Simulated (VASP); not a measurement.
# KCmS2 (R-3m) in VASP: single point with PBE

Aim: the single point of KCmS2 with PBE.

Everything below comes from runs of VASP 6.6.1. Logs are shortened: lines on timing, memory, paths and dates and some standing lists are left out, and cuts for length are marked.

### 1 The cell of the first run

The structure is trigonal, space group R-3m (No. 166). Conventional cell: a = 4.141 Å, b = 4.141 Å, c = 22.115 Å, α = 90.00°, β = 90.00°, γ = 120.00°. K (site symmetry -3m) has 6 S at 3.24 Å and 6 K at 4.14 Å and 6 Cm at 4.39 Å within 4.4 Å. Cm (site symmetry -3m) has 6 S at 2.83 Å within 3.7 Å. S (site symmetry 3m) has 3 Cm at 2.83 Å and 3 K at 3.24 Å and 3 S at 3.84 Å within 3.9 Å.

### 2 Single point, PBE, collinear spin

The input, INCAR:

```
ALGO = Normal
EDIFF = 1E-7
ENCUT = 520
GGA = PE
ISIF = 2
ISMEAR = 0
ISPIN = 2
LASPH = T
LCHARG = T
LELF = T
LMAXMIX = 6
LORBIT = 11
LREAL = F
LVHAR = T
LWAVE = F
MAGMOM = 0 7.3 0 0
NBANDS = 32
NELM = 150
PREC = Accurate
SIGMA = 0.05
```

The input, KPOINTS:

```
k-points
0
Gamma
  6 6 6
```

The input, POSCAR:

```
KCmS2
1.0
    2.0703590888      1.1953223772      7.3717385397
   -2.0703590888      1.1953223772      7.3717385397
    0.0000000000     -2.3906447545      7.3717385397
K Cm S
1 1 2
Direct
    0.5000000000      0.5000000000      0.5000000000
    0.0000000000      0.0000000000      0.0000000000
    0.2652578628      0.2652578628      0.2652578628
    0.7347421372      0.7347421372      0.7347421372
```

Potentials or basis: VASP PAW PBE potentials, release 64 (K_sv, Cm, S).

The run is started by

```
> cat potpaw_PBE.64/K_sv/POTCAR potpaw_PBE.64/Cm/POTCAR potpaw_PBE.64/S/POTCAR > POTCAR
> mpirun -np 1 vasp_std > vasp.out
```

OUTCAR:

```text
EDIFF = 1E-7
   ENCUT = 520
   GGA = PE
   ISIF = 2
   ISMEAR = 0
   ISPIN = 2
   LASPH = T
   LORBIT = 11
   LREAL = F
   NELM = 150
   PREC = Accurate

 ion  position               nearest neighbor table
   1  0.500  0.500  0.500-   3 3.24   3 3.24   4 3.24   4 3.24   3 3.24   4 3.24
   2  0.000  0.000  0.000-   4 2.83   4 2.83   3 2.83   3 2.83   4 2.83   3 2.83
   3  0.265  0.265  0.265-   2 2.83   2 2.83   2 2.83   1 3.24   1 3.24   1 3.24
   4  0.735  0.735  0.735-   2 2.83   2 2.83   2 2.83   1 3.24   1 3.24   1 3.24

  LATTYP: Found a trigonal (rhomboedric) cell.
 ALAT       =     7.7496910545
 COS(alpha) =     0.8572577391

  Lattice vectors:

 A1 = (   2.0703590888,   1.1953223772,   7.3717385397)
 A2 = (  -2.0703590888,   1.1953223772,   7.3717385397)
 A3 = (   0.0000000000,  -2.3906447545,   7.3717385397)

Analysis of symmetry for initial positions (statically):
=====================================================================
 Subroutine PRICEL returns:
 Original cell was already a primitive cell.

 Routine SETGRP: Setting up the symmetry group for a
 trigonal (rhombohedral) supercell.

 Subroutine GETGRP returns: Found 12 space group operations
 (whereof 12 operations were pure point group operations)
 out of a pool of 12 trial point group operations.

The static configuration has the point symmetry D_3d.

Analysis of symmetry for dynamics (positions and initial velocities):
=====================================================================
 Subroutine PRICEL returns:
 Original cell was already a primitive cell.

 Routine SETGRP: Setting up the symmetry group for a
 trigonal (rhombohedral) supercell.

 Subroutine GETGRP returns: Found 12 space group operations
 (whereof 12 operations were pure point group operations)
 out of a pool of 12 trial point group operations.

The dynamic configuration has the point symmetry D_3d.

Analysis of structural, dynamic, and magnetic symmetry:
=====================================================================
 Subroutine PRICEL returns:
 Original cell was already a primitive cell.

 Routine SETGRP: Setting up the symmetry group for a
 trigonal (rhombohedral) supercell.

 Subroutine GETGRP returns: Found 12 space group operations
 (whereof 12 operations were pure point group operations)
 out of a pool of 12 trial point group operations.

The overall configuration has the point symmetry D_3d.

 Subroutine INISYM returns: Found 12 space group operations
 (whereof 12 operations are pure point group operations),
 and found     1 'primitive' translations

----------------------------------------------------------------------------------------

                                     Primitive cell

  volume of cell :     109.4591

  direct lattice vectors                    reciprocal lattice vectors
     2.070359089  1.195322377  7.371738540     0.241503999  0.139432399  0.045217737
    -2.070359089  1.195322377  7.371738540    -0.241503999  0.139432399  0.045217737
     0.000000000 -2.390644754  7.371738540     0.000000000 -0.278864798  0.045217737

  length of vectors
     7.749691054  7.749691054  7.749691054     0.282507025  0.282507025  0.282507025

  position of ions in fractional coordinates (direct lattice)
     0.500000000  0.500000000  0.500000000
     0.000000000  0.000000000  0.000000000
     0.265257863  0.265257863  0.265257863
     0.734742137  0.734742137  0.734742137

  ion indices of the primitive-cell ions
   primitive index   ion index
                 1           1
                 2           2
                 3           3
                 4           4

----------------------------------------------------------------------------------------

 KPOINTS: k-points

Automatic generation of k-mesh.
 Grid dimensions read from file:
 generate k-points for:    6    6    6

 Generating k-lattice:

  Cartesian coordinates                     Fractional coordinates (reciprocal lattice)
     0.040250667  0.023238733  0.007536289     0.166666667  0.000000000 -0.000000000
    -0.040250667  0.023238733  0.007536289     0.000000000  0.166666667 -0.000000000
     0.000000000 -0.046477466  0.007536289    -0.000000000 -0.000000000  0.166666667

  Length of vectors
     0.047084504  0.047084504  0.047084504

  Shift w.r.t. Gamma in fractional coordinates (k-lattice)
     0.000000000  0.000000000  0.000000000

 Subroutine IBZKPT returns following result:
 ===========================================

 Found     32 irreducible k-points:

 Following reciprocal coordinates:
            Coordinates               Weight
  0.000000  0.000000  0.000000      1.000000
  0.166667  0.000000  0.000000      6.000000
  0.333333  0.000000  0.000000      6.000000
  0.500000  0.000000  0.000000      3.000000
  0.166667  0.166667  0.000000      6.000000
  0.333333  0.166667  0.000000     12.000000
[... 16 lines left out ...]
  0.500000  0.500000  0.166667      6.000000
 -0.333333  0.500000  0.166667     12.000000
 [... further k-points ...]
   k-points           NKPTS =     32   k-points in BZ     NKDIM =     32   number of bands    NBANDS=     32
   number of dos      NEDOS =    301   number of ions     NIONS =      4
   total plane-waves  NPLWV = 216000
   dimension x,y,z NGX =    60 NGY =   60 NGZ =   60
   dimension x,y,z NGXF=   120 NGYF=  120 NGZF=  120
   ions per type =               1   1   2
   NGX,Y,Z   is equivalent  to a cutoff of  12.87, 12.87, 12.87 a.u.
   NGXF,Y,Z  is equivalent  to a cutoff of  25.74, 25.74, 25.74 a.u.
 SYSTEM =  unknown system
   PREC   = accura    normal or accurate (medium, high low for compatibility)
   ISTART =      0    job   : 0-new  1-cont  2-samecut
   ICHARG =      2    charge: 1-file 2-atom 10-const
   ISPIN  =      2    spin polarized calculation?
   LNONCOLLINEAR =      F non collinear calculations
   LSORBIT =      F    spin-orbit coupling
   LASPH  =      T    aspherical Exc in radial PAW
   ENCUT  =  520.0 eV  38.22 Ry    6.18 a.u.  14.41 14.41 14.41*2*pi/ulx,y,z
   NELM   =    150;   NELMIN=  2; NELMDL= -5     # of ELM steps
   EDIFF  = 0.1E-06   stopping-criterion for ELM
   LREAL  =      F    real-space projection
   EDIFFG = 0.1E-05   stopping-criterion for IOM
   NSW    =      0    number of steps for IOM
   IBRION =     -1    ionic relax: 0-MD 1-quasi-New 2-CG
   NFREE  =      0    steps in history (QN), initial steepest desc. (CG)
   ISIF   =      2    stress and relaxation
   ISYM   =      2    0-nonsym 1-usesym 2-fastsym
   POTIM  = 0.5000    time-step for ionic-motion
   TEBEG  =    0.0;   TEEND  =   0.0 temperature during run
   PSTRESS=    0.0 pullay stress
   NELECT =      39.0000    total number of electrons
   NUPDOWN=      -1.0000    fix difference up-down
   EMIN   =  10.00;   EMAX   =-10.00  energy-range for DOS
[... 5 lines left out ...]
     AMIX     =   0.40;   BMIX     =  1.00
     AMIX_MAG =   1.60;   BMIX_MAG =  1.00
  volume/ion in A,a.u.               =      27.36       184.67
  Fermi-wavevector in a.u.,A,eV,Ry     =   1.160591  2.193198 18.326648  1.346971
  Thomas-Fermi vector in A             =   2.297172
   LORBIT       =     11    0 simple, 1 ext, 2 COOP (PROOUT), +10 PAW based schemes
   GGA     = PE    functional components
   LHFCALC =     F    Hartree Fock is set to
   AEXX    =    0.0000 exact exchange contribution
   IVDW    =     0    specifies the selected vdW correction
   LEPSILON=     F    determine dielectric tensor
   LRPA    =     F    only Hartree local field effects (RPA)
 spin polarized calculation
 Gauss-broadening in eV      SIGMA  =   0.05
  energy-cutoff  :      520.00
  volume of cell :      109.46
 maximum number of plane-waves:      2974
 NGX is ok and might be reduce to    60
   NGX = 29   NGY = 29   NGZ = 29

 number of electron      38.9999999 magnetization       6.9999710

 Free energy of the ion-electron system (eV)
  ---------------------------------------------------
  ext. energy  EPLUGINS =         0.00000000
  ---------------------------------------------------
  free energy    TOTEN  =       -34.10369809 eV

  energy without entropy =      -34.10369809  energy(sigma->0) =      -34.10369809

 E-fermi :   4.1099     XC(G=0):  -9.0076

 val. band max:        3.8125702498   @ k =   0.0000   0.0000   0.0000
 cond. band min:       5.2864505228   @ k =   0.5000   0.5000   0.0000
 fundamental gap:      1.4738802730
 Fermi energy:         4.1099392967

 spin component 1

 k-point     1 :       0.0000    0.0000    0.0000
  band No.  band energies     occupation
      1     -47.4032      1.00000
      2     -25.8427      1.00000
      3     -17.3586      1.00000
      4     -17.1333      1.00000
      5     -17.1333      1.00000
      6      -9.4524      1.00000
[... 805 lines left out ...]
     30      10.4154      0.00000
     31      10.5630      0.00000

 [... further k-points ...]

 spin component 2

 k-point     1 :       0.0000    0.0000    0.0000
  band No.  band energies     occupation
      1     -43.6841      1.00000
      2     -25.8410      1.00000
      3     -14.7720      1.00000
      4     -14.4414      1.00000
      5     -14.4414      1.00000
      6      -9.4389      1.00000
[... 805 lines left out ...]
     30      10.7777      0.00000
     31      11.2309      0.00000

 [... further k-points ...]

 [bands above 31 left out]

------------------------ aborting loop because EDIFF is reached ----------------------------------------

  FORCE on cell =-STRESS in cart. coord.  units (eV):
  Direction    XX          YY          ZZ          XY          YZ          ZX
  --------------------------------------------------------------------------------------
  -------------------------------------------------------------------------------------
  Total       -0.1147914     -0.1147914     -0.0396147      0.0000000      0.0000000      0.0000000
  in kB       -1.6802270     -1.6802270     -0.5798496      0.0000000      0.0000000      0.0000000
  external PRESSURE =      -1.3134345 kB  Pullay stress =       0.0000000 kB

 VOLUME and BASIS-vectors are now :
 -----------------------------------------------------------------------------
  energy-cutoff  :      520.00
  volume of cell :      109.46
      direct lattice vectors                 reciprocal lattice vectors
     2.070359089  1.195322377  7.371738540     0.241503999  0.139432399  0.045217737
    -2.070359089  1.195322377  7.371738540    -0.241503999  0.139432399  0.045217737
     0.000000000 -2.390644754  7.371738540     0.000000000 -0.278864798  0.045217737

 POSITION                                       TOTAL-FORCE (eV/Angst)
 -----------------------------------------------------------------------------------
      0.00000     -0.00000     11.05761         0.000000      0.000000      0.000000
      0.00000      0.00000      0.00000        -0.000000     -0.000000      0.000000
      0.00000     -0.00000      5.86623         0.000000     -0.000000      0.016895
      0.00000     -0.00000     16.24898         0.000000      0.000000     -0.016895
 -----------------------------------------------------------------------------------
    total drift:                                0.000000      0.000000      0.000000

  FREE ENERGIE OF THE ION-ELECTRON SYSTEM (eV)
  ---------------------------------------------------
  free  energy   TOTEN  =       -34.1036980937 eV

  energy  without entropy=      -34.1036980937  energy(sigma->0) =      -34.10369809

 total charge

# of ion       s       p       d       f       tot
--------------------------------------------------
    1        1.960   5.583   0.032   0.000   7.574
    2        2.149   6.285   0.623   7.040  16.098
    3        1.322   2.441   0.000   0.000   3.763
    4        1.322   2.441   0.000   0.000   3.763
--------------------------------------------------
tot          6.752  16.751   0.655   7.040  31.198

 magnetization (x)

# of ion       s       p       d       f       tot
--------------------------------------------------
    1        0.000   0.000   0.001   0.000   0.002
    2        0.022  -0.104   0.098   6.693   6.710
    3       -0.002  -0.015   0.000   0.000  -0.016
    4       -0.002  -0.015   0.000   0.000  -0.016
--------------------------------------------------
tot          0.019  -0.133   0.100   6.693   6.679
```

Wall time 20 min (1 thread of Intel Xeon Platinum 8488C (Sapphire Rapids), shared host); peak memory 0.79 GiB.

What came out:

```
Free energy                                           : -34.1037 eV
Pressure                                              : -0.1 GPa
Largest force                                         : 0.017 eV/Å
Band gap on the k mesh                                : 1.47 eV (least direct gap 1.76 eV)
Net moment                                            : 7.00 μB per cell
Site moments                                          : K +0.00; Cm +6.71; S -0.02 μB
Valence electrons inside the program's atomic spheres : K 7.57; Cm 16.10; S 3.76
```

Forces on the atoms (eV/Å):
```
K    0.000  0.000  0.000
Cm   0.000  0.000  0.000
S    0.000  0.000  0.017
S    0.000  0.000 -0.017
```

Caveat: the magnetic or orbital state may not be the lowest; spin-orbit coupling is left out, which moves the levels of the heavy elements.
